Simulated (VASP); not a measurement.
TiC (zincblende type):

```xyz
2
Lattice="0.0000 2.3477 2.3477 2.3477 0.0000 2.3477 2.3477 2.3477 0.0000" Properties=species:S:1:pos:R:3 pbc="T T T"
Ti    0.0000    0.0000    0.0000
C     1.1738    1.1738    1.1738
```

```yaml
Program: VASP 6.6.1
Task: relaxation of cell and atoms
Functional: PBE
Potentials_or_basis: VASP PAW PBE potentials, release 64 (Ti_sv, C)
Cutoff: 600 eV
k_mesh: 15 × 15 × 15
Occupations: fermi-dirac, width 0.05 eV
Spin: no spin polarisation
```

At the start: pressure 3.7 GPa; volume 12.94 Å³/atom.

Task: Where does the relaxation end?

Result: Over 3 steps the energy falls by 3.1 meV/atom and the volume is 13.22 Å³/atom (+2.2 %); space group F-43m (No. 216, to 0.1 Å) before and after.

The path:
```csv
step,energy change (eV),largest force (eV/Å),pressure (GPa),volume (Å³)
1,0.0000,0.0000,3.66,25.88
2,-0.0003,0.0000,-3.29,27.00
3,-0.0062,0.0000,-0.03,26.44
```

Final structure:
```cif
data_structure
_symmetry_space_group_name_H-M 'P 1'
_symmetry_Int_Tables_number 1
_cell_length_a 3.3438
_cell_length_b 3.3438
_cell_length_c 3.3438
_cell_angle_alpha 60.000
_cell_angle_beta 60.000
_cell_angle_gamma 60.000
_cell_volume 26.44
loop_
_atom_site_label
_atom_site_type_symbol
_atom_site_fract_x
_atom_site_fract_y
_atom_site_fract_z
_atom_site_occupancy
Ti1 Ti 0.00000 0.00000 0.00000 1
C1 C 0.25000 0.25000 0.25000 1
```

Timing: the PBE cell relaxation behind this (2 atoms in its input) took 2.5 min (wall time) on one MPI rank of Intel Xeon Platinum 8259CL (Skylake/Cascade Lake). Command: `mpirun -np 1 vasp_std > vasp.out`. The host was shared, so the time is rough.
